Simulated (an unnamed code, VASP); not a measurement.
## One calculation of Si3N4, two programs

File INCAR:

```
SYSTEM = Si3N4
ALGO     = Normal         ! electronic algorithm
EDIFF    = 1E-6           ! SCF threshold, eV
ENCUT    = 600            ! plane-wave cutoff, eV
GGA      = PS             ! functional
GGA_COMPAT= .FALSE.      
ISIF     = 2              ! what is computed and relaxed
ISMEAR   = 0              ! smearing method
LASPH    = .TRUE.         ! aspherical terms in the spheres
LCHARG   = .FALSE.        ! write CHGCAR
LREAL    = .FALSE.        ! projectors in reciprocal space
LWAVE    = .FALSE.        ! write WAVECAR
NBANDS   = 84             ! bands
NELM     = 120            ! most SCF steps
PREC     = Accurate       ! precision mode
SIGMA    = 0.1            ! smearing width, eV
```

The input KPOINTS:

```
k-points
0
G
  3 3 4
  0 0 0
```

The input POSCAR:

```
Si3N4
1.0
    7.7650000000      0.0000000000      0.0000000000
   -3.8825000000      6.7246872604      0.0000000000
    0.0000000000      0.0000000000      5.6275000000
Si N
12 16
Direct
    0.5106000000      0.0815000000      0.1904000000
    0.9185000000      0.4291000000      0.1904000000
    0.5709000000      0.4894000000      0.1904000000
    0.0815000000      0.5106000000      0.6904000000
    0.4291000000      0.9185000000      0.6904000000
    0.4894000000      0.5709000000      0.6904000000
    0.1658000000      0.2520000000      0.9832000000
    0.7480000000      0.9138000000      0.9832000000
    0.0862000000      0.8342000000      0.9832000000
    0.2520000000      0.1658000000      0.4832000000
    0.9138000000      0.7480000000      0.4832000000
    0.8342000000      0.0862000000      0.4832000000
    0.0000000000      0.0000000000      0.9710000000
    0.0000000000      0.0000000000      0.4710000000
    0.3333333333      0.6666666667      0.6340000000
    0.6666666667      0.3333333333      0.1340000000
    0.3488000000      0.9617000000      0.9780000000
    0.0383000000      0.3871000000      0.9780000000
    0.6129000000      0.6512000000      0.9780000000
    0.9617000000      0.3488000000      0.4780000000
    0.3871000000      0.0383000000      0.4780000000
    0.6512000000      0.6129000000      0.4780000000
    0.3092000000      0.3546000000      0.2300000000
    0.6454000000      0.9546000000      0.2300000000
    0.0454000000      0.6908000000      0.2300000000
    0.3546000000      0.3092000000      0.7300000000
    0.9546000000      0.6454000000      0.7300000000
    0.6908000000      0.0454000000      0.7300000000
```

Input for the unnamed code:

```yaml
crystal:
  lattice:
    - [7.765, 0.0, 0.0]
    - [-3.8825, 6.7246872604, 0.0]
    - [0.0, 0.0, 5.6275]
  atoms:
    - { symbol: Si, position: [0.5106, 0.0815, 0.1904] }
    - { symbol: Si, position: [0.9185, 0.4291, 0.1904] }
    - { symbol: Si, position: [0.5709, 0.4894, 0.1904] }
    - { symbol: Si, position: [0.0815, 0.5106, 0.6904] }
    - { symbol: Si, position: [0.4291, 0.9185, 0.6904] }
    - { symbol: Si, position: [0.4894, 0.5709, 0.6904] }
    - { symbol: Si, position: [0.1658, 0.252, 0.9832] }
    - { symbol: Si, position: [0.748, 0.9138, 0.9832] }
    - { symbol: Si, position: [0.0862, 0.8342, 0.9832] }
    - { symbol: Si, position: [0.252, 0.1658, 0.4832] }
    - { symbol: Si, position: [0.9138, 0.748, 0.4832] }
    - { symbol: Si, position: [0.8342, 0.0862, 0.4832] }
    - { symbol: "N", position: [0.0, 0.0, 0.971] }
    - { symbol: "N", position: [0.0, 0.0, 0.471] }
    - { symbol: "N", position: [0.3333333333, 0.6666666667, 0.634] }
    - { symbol: "N", position: [0.6666666667, 0.3333333333, 0.134] }
    - { symbol: "N", position: [0.3488, 0.9617, 0.978] }
    - { symbol: "N", position: [0.0383, 0.3871, 0.978] }
    - { symbol: "N", position: [0.6129, 0.6512, 0.978] }
    - { symbol: "N", position: [0.9617, 0.3488, 0.478] }
    - { symbol: "N", position: [0.3871, 0.0383, 0.478] }
    - { symbol: "N", position: [0.6512, 0.6129, 0.478] }
    - { symbol: "N", position: [0.3092, 0.3546, 0.23] }
    - { symbol: "N", position: [0.6454, 0.9546, 0.23] }
    - { symbol: "N", position: [0.0454, 0.6908, 0.23] }
    - { symbol: "N", position: [0.3546, 0.3092, 0.73] }
    - { symbol: "N", position: [0.9546, 0.6454, 0.73] }
    - { symbol: "N", position: [0.6908, 0.0454, 0.73] }
basis:
  ecutwfc: 420
kpoints:
  mp_grid: { grid: [3, 3, 4] }
hamiltonian:
  xc: pbesol
scf:
  occupations: { method: gaussian, width: 0.1 }
output:
  forces: true
  stress: true
  eigenvalues: true
```

Alike in both runs: task single point; functional PBEsol; k mesh 3 × 3 × 4; occupations gaussian, width 0.1 eV; no spin polarisation.

|  | VASP | unnamed code |
| --- | --- | --- |
| version | VASP 6.6.1 | unnamed code |
| potentials or method | VASP PAW PBE potentials, release 64 (Si, N), cutoff 600 eV | scalar-relativistic, plane waves, PAW |
| valence electrons in the cell | 128 | 128 |

|  | VASP | unnamed code | unnamed code less VASP |
| --- | --- | --- | --- |
| gap on the k mesh at the Fermi level (eV) | 4.05 | 4.06 | +0.012 |
| least direct gap on the mesh (eV) | 4.05 | 4.06 | +0.012 |
| pressure (GPa) | -1.8 | -1.9 | -0.13 |
| traceless stress, the component that is largest in VASP (GPa) | 1.82 | 1.81 | -0.002 |
| rms of the force components (eV/Å) | 1.875 | 1.863 | -0.0122 |

VASP's potentials were made for PBE, not for PBEsol. Atom by atom the forces differ by 0.016 eV/Å (rms over components).

Run times:

|  | unnamed code | VASP |
| --- | --- | --- |
| wall time | 4.7 s | not given |
| run on | 8 threads | 1 core |
| processor | Intel Xeon Platinum 8488C (Sapphire Rapids) | Intel Xeon Platinum 8259CL (Skylake/Cascade Lake) |
| launch command | `dft run input.yaml --threads 8 --pin off --max-ram 22528MiB --backend cpu --events-out ev --progress --plain --runs-dir out` | `mpirun -np 1 vasp_std > vasp.out` |

Each run was timed once on a host shared with other jobs, which can slow it. A time includes anything else that the run computed. The unnamed code was a development build. These times show the scale of the cost.
